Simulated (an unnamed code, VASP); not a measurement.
Two plane-wave programs on Pd4Pt

```
Pd Pt
1.0
     2.78327   -0.00032    0.00065
    -0.00080    4.79097   -0.32161
    -0.00093   -0.81273   11.61182
Pd Pt
8 2
Direct
  0.50042 0.36712 0.09913
  0.00025 0.86710 0.09909
  0.00012 0.13315 0.90092
  0.49984 0.63317 0.90088
  0.99884 0.39950 0.70118
  0.49923 0.89955 0.70119
  0.50068 0.10026 0.29879
  0.00066 0.60030 0.29883
  0.49997 0.49990 0.50000
  0.99998 0.99995 0.50000
```

Change from the starting cell: cell x2, atoms moved at random (sigma 0.15 Å) and cell strained at random (1.5 %), then relaxed without symmetry.

Alike in both runs: functional PBE; k mesh 8 × 4 × 2; occupations gaussian, width 0.2 eV; no spin polarisation.

The unnamed code relaxed the structure, and its values are those at the end. VASP's run is a single point on that final structure, the one shown.

|  | VASP | unnamed code |
| --- | --- | --- |
| version | VASP 6.6.1 | unnamed code |
| potentials or method | VASP PAW PBE potentials, release 64 (Pd, Pt) | scalar-relativistic, plane waves, PAW |
| plane-wave cutoff (eV) | 520 | 420 |
| valence electrons in the cell | 100 | 180 |

```csv
,VASP,unnamed code,unnamed code less VASP
gap on the k mesh at the Fermi level (eV),none,none,-
pressure (GPa),-0.3,0.0,+0.33
rms of the force components (eV/Å),0.006,0.005,-0.0006
```

A gap of «none» marks a metal or a gap that the smearing closes. The functional is the same, so the differences come from potentials, cutoffs and numerics. VASP's potentials hold 100 valence electrons a cell and the unnamed code's 180, so a difference there can come from the potentials and not from the codes.

Spin-orbit coupling is off throughout.

Time and hardware:

|  | unnamed code | VASP |
| --- | --- | --- |
| wall time | 258 s | not given |
| run on | 1 thread | 1 core |
| processor | Intel Xeon Platinum 8488C (Sapphire Rapids) | Intel Xeon 6975P-C (Granite Rapids) |
| launch command | `dft run input.yaml --threads 1 --pin off --max-ram 2560MiB --backend cpu --events-out ev --progress --plain --runs-dir out` | `mpirun -np 1 vasp_std > vasp.out` |

Each run was timed once on a host shared with other jobs, which can slow it. The unnamed code's time covers its whole relaxation, of 7 steps. The unnamed code was a development build. These times show the scale of the cost.
